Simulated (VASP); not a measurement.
# In4Hg3 in VASP: single point with PBE

Aim: the single point of In4Hg3 with PBE.

Program: VASP 6.6.1. These are calculated values, not measurements. Logs are shortened: lines on timing, memory, paths and dates and some standing lists are left out, and cuts for length are marked.

### 1 The cell of the first run

The cell holds a slab with vacuum, 7 atoms: a = 3.572 Å, b = 3.572 Å, c = 31.168 Å, α = 90.00°, β = 90.00°, γ = 120.00°.

### 2 Single point, PBE

File INCAR:

```
PREC = Accurate
ENCUT = 400
EDIFF = 1E-6
ISMEAR = 0
SIGMA = 0.1
LREAL = False
LASPH = True
NELM = 120
ALGO = Normal
ISIF = 2
LWAVE = False
LCHARG = False
LDIPOL = True
IDIPOL = 3
DIPOL = 0.5 0.5 0.509
GGA = PE
NBANDS = 53
GGA_COMPAT = False
NELMDL = -8
```

File KPOINTS:

```
regular mesh
0
Gamma
  9 9 1
```

File POSCAR:

```
In4Hg3
1.0
    3.5720031391      0.0000000000      0.0000000000
   -1.7860015695      3.0934454608      0.0000000000
    0.0000000000      0.0000000000     31.1679901777
In Hg
4 3
Direct
    0.3333333333      0.6666666667      0.2887577912
    0.0000000000      0.0000000000      0.4295859304
    0.6666666667      0.3333333333      0.5813283501
    0.3333333333      0.6666666667      0.7381913038
    0.6666666667      0.3333333333      0.3591718608
    0.3333333333      0.6666666667      0.5054956447
    0.0000000000      0.0000000000      0.6591181198
```

Potentials or basis: VASP PAW PBE potentials, release 64 (In_d, Hg).

Started as:

```
> cat potpaw_PBE.64/In_d/POTCAR potpaw_PBE.64/Hg/POTCAR > POTCAR
> mpirun -np 1 vasp_std > vasp.out
```

OUTCAR:

```text
PREC = Accurate
   ENCUT = 400
   EDIFF = 1E-6
   ISMEAR = 0
   LREAL = False
   LASPH = True
   NELM = 120
   ISIF = 2
   GGA = PE
   NELMDL = -8

 ion  position               nearest neighbor table
   1  0.333  0.667  0.289-   5 3.01   5 3.01   5 3.01
   2  0.000  0.000  0.430-   5 3.01   5 3.01   5 3.01   6 3.14   6 3.14   6 3.14
   3  0.667  0.333  0.581-   6 3.14   6 3.14   6 3.14   7 3.18   7 3.18   7 3.18
   4  0.333  0.667  0.738-   7 3.21   7 3.21   7 3.21
   5  0.667  0.333  0.359-   1 3.01   2 3.01   1 3.01   2 3.01   2 3.01   1 3.01
   6  0.333  0.667  0.505-   3 3.14   3 3.14   3 3.14   2 3.14   2 3.14   2 3.14
   7  0.000  0.000  0.659-   3 3.18   3 3.18   3 3.18   4 3.21   4 3.21   4 3.21

  LATTYP: Found a hexagonal cell.
 ALAT       =     3.5720031391
 C/A-ratio  =     8.7256334790

  Lattice vectors:

 A1 = (   3.5720031391,   0.0000000000,   0.0000000000)
 A2 = (  -1.7860015695,   3.0934454608,   0.0000000000)
 A3 = (   0.0000000000,   0.0000000000,  31.1679901777)

Analysis of symmetry for initial positions (statically):
=====================================================================
 Subroutine PRICEL returns:
 Original cell was already a primitive cell.

 Routine SETGRP: Setting up the symmetry group for a
 hexagonal supercell.

 Subroutine GETGRP returns: Found  6 space group operations
 (whereof  6 operations were pure point group operations)
 out of a pool of 24 trial point group operations.

The static configuration has the point symmetry C_3v.

Analysis of symmetry for dynamics (positions and initial velocities):
=====================================================================
 Subroutine PRICEL returns:
 Original cell was already a primitive cell.

 Routine SETGRP: Setting up the symmetry group for a
 hexagonal supercell.

 Subroutine GETGRP returns: Found  6 space group operations
 (whereof  6 operations were pure point group operations)
 out of a pool of 24 trial point group operations.

The dynamic configuration has the point symmetry C_3v.

 Subroutine INISYM returns: Found  6 space group operations
 (whereof  6 operations are pure point group operations),
 and found     1 'primitive' translations

----------------------------------------------------------------------------------------

                                     Primitive cell

  volume of cell :     344.4000
[... 95 lines left out ...]
   TEBEG  =    0.0;   TEEND  =   0.0 temperature during run
   PSTRESS=    0.0 pullay stress
   NELECT =      88.0000    total number of electrons
   NUPDOWN=      -1.0000    fix difference up-down
   EMIN   =  10.00;   EMAX   =-10.00  energy-range for DOS
   EFERMI =   0.00;   METHOD = LEGACY
   ISMEAR =     0;   SIGMA  =   0.10  broadening in eV -4-tet -1-fermi 0-gaus
   EFERMI_NEDOS =   21; number of points for ismear=-14 and -15
   IALGO  =     38    algorithm
   IMIX   =      4    mixing-type and parameters
     AMIX     =   0.40;   BMIX     =  1.00
     AMIX_MAG =   1.60;   BMIX_MAG =  1.00
  volume/ion in A,a.u.               =      49.20       332.02
  Fermi-wavevector in a.u.,A,eV,Ry     =   1.038838  1.963120 14.683208  1.079185
  Thomas-Fermi vector in A             =   2.173341
   LORBIT       =      0    0 simple, 1 ext, 2 COOP (PROOUT), +10 PAW based schemes
   GGA     = PE    functional components
   LHFCALC =     F    Hartree Fock is set to
   AEXX    =    0.0000 exact exchange contribution
   IVDW    =     0    specifies the selected vdW correction
   LEPSILON=     F    determine dielectric tensor
   LRPA    =     F    only Hartree local field effects (RPA)
 non-spin polarized calculation
 Gauss-broadening in eV      SIGMA  =   0.10
  energy-cutoff  :      400.00
  volume of cell :      344.40
 maximum number of plane-waves:      6292
 NGX is ok and might be reduce to    24
   NGX = 11   NGY = 11   NGZ =101

 dipolmoment           0.000000      0.000000      0.009277 electrons x Angstroem

 number of electron      87.9999946 magnetization

 dipolmoment           0.000000      0.000000     -0.012991 electrons x Angstroem

 Free energy of the ion-electron system (eV)
  ---------------------------------------------------
  ext. energy  EPLUGINS =         0.00000000
  ---------------------------------------------------
  free energy    TOTEN  =       -10.27288560 eV

  energy without entropy =      -10.25008500  energy(sigma->0) =      -10.26148530

 E-fermi :   0.9812     XC(G=0):  -5.9740

 val. band max:        0.9614461192   @ k =   0.2222   0.0000   0.0000
 cond. band min:       1.0251602746   @ k =   0.2222   0.2222   0.0000
 fundamental gap:      0.0637141553
 Fermi energy:         0.9812148336

 k-point     1 :       0.0000    0.0000    0.0000
  band No.  band energies     occupation
      1     -13.6461      2.00000
      2     -13.6347      2.00000
      3     -13.6347      2.00000
      4     -13.6095      2.00000
      5     -13.6023      2.00000
      6     -13.5913      2.00000
[... 661 lines left out ...]
     52       3.0466      0.00000
     53       3.3834      0.00000

------------------------ aborting loop because EDIFF is reached ----------------------------------------

 vacuum level on the upper side and lower side of the slab       (xc-potential included)        -0.297        -0.100

  FORCE on cell =-STRESS in cart. coord.  units (eV):
  Direction    XX          YY          ZZ          XY          YZ          ZX
  --------------------------------------------------------------------------------------
  -------------------------------------------------------------------------------------
  Total        0.3003686      0.3003686      2.1794090      0.0000000      0.0000000     -0.0000000
  in kB        1.3973397      1.3973397     10.1387923      0.0000000      0.0000000     -0.0000000
  external PRESSURE =       4.3111572 kB  Pullay stress =       0.0000000 kB

 VOLUME and BASIS-vectors are now :
 -----------------------------------------------------------------------------
  energy-cutoff  :      400.00
  volume of cell :      344.40
      direct lattice vectors                 reciprocal lattice vectors
     3.572003139  0.000000000  0.000000000     0.279954961  0.161632072  0.000000000
    -1.786001569  3.093445461  0.000000000     0.000000000  0.323264144  0.000000000
     0.000000000  0.000000000 31.167990178     0.000000000  0.000000000  0.032084199

 POSITION                                       TOTAL-FORCE (eV/Angst)
 -----------------------------------------------------------------------------------
     -0.00000      2.06230      9.00000        -0.000000     -0.000000     -0.546372
      0.00000      0.00000     13.38933         0.000000     -0.000000      0.431317
      1.78600      1.03115     18.11884         0.000000     -0.000000      0.006529
     -0.00000      2.06230     23.00794         0.000000     -0.000000      0.009446
      1.78600      1.03115     11.19467        -0.000000      0.000000      0.102378
     -0.00000      2.06230     15.75528        -0.000000      0.000000     -0.004137
      0.00000      0.00000     20.54339         0.000000     -0.000000      0.000840
 -----------------------------------------------------------------------------------
    total drift:                               -0.000000     -0.000000     -0.002299

  FREE ENERGIE OF THE ION-ELECTRON SYSTEM (eV)
  ---------------------------------------------------
  free  energy   TOTEN  =       -10.2728855972 eV

  energy  without entropy=      -10.2500850045  energy(sigma->0) =      -10.26148530

 vacuum level on the upper side and lower side of the slab         4.651         4.851
```

OSZICAR:

```text
N       E                     dE             d eps       ncg     rms          rms(c)
DAV:   1     0.807777941277E+03    0.80778E+03   -0.35709E+04  1360   0.144E+03
DAV:   2     0.777671554053E+02   -0.73001E+03   -0.71318E+03  1277   0.418E+02
DAV:   3    -0.710056496093E+01   -0.84868E+02   -0.83382E+02  1447   0.174E+02
DAV:   4    -0.105510126604E+02   -0.34504E+01   -0.34301E+01  1456   0.378E+01
[... 22 lines left out ...]
DAV:  27    -0.102728692141E+02   -0.89790E-05   -0.23698E-07   836   0.287E-03    0.172E-03
DAV:  28    -0.102728775909E+02   -0.83768E-05   -0.21697E-07   821   0.248E-03    0.133E-03
DAV:  29    -0.102728801874E+02   -0.25965E-05   -0.52704E-08   821   0.172E-03    0.107E-03
DAV:  30    -0.102728847334E+02   -0.45460E-05   -0.14195E-07   790   0.168E-03    0.685E-04
DAV:  31    -0.102728855972E+02   -0.86379E-06   -0.21772E-08   802   0.974E-04
   1 F= -.10272886E+02 E0= -.10261485E+02  d E =-.228006E-01
```

stdout:

```text
POSCAR found type information on POSCAR InHg
 POSCAR found :  2 types and       7 ions
 scaLAPACK will be used
 LDA part: xc-table for (Slater+PW92), standard interpolation
 POSCAR, INCAR and KPOINTS ok, starting setup
 FFT: planning ... GRIDC
 FFT: planning ... GRID_SOFT
 FFT: planning ... GRID
 WAVECAR not read
 entering main loop
```

Wall time 6.3 min (1 thread of Intel Xeon 8481C, shared host); peak memory 0.41 GiB.

Results:

* Free energy: -10.2729 eV
* Largest force: 0.546 eV/Å
* Band gap on the k mesh: zero (bands 44 and 45 overlap by 2.39 eV)

Forces in eV/Å, atoms in the order of the input:
```
In   0.000  0.000 -0.546
In   0.000  0.000  0.431
In   0.000  0.000  0.007
In   0.000  0.000  0.009
Hg   0.000  0.000  0.102
Hg   0.000  0.000 -0.004
Hg   0.000  0.000  0.001
```

Caveat: spin-orbit coupling is left out, which moves the levels of the heavy elements.

The gap in the log of VASP goes by the Fermi energy; the results here count the filled bands.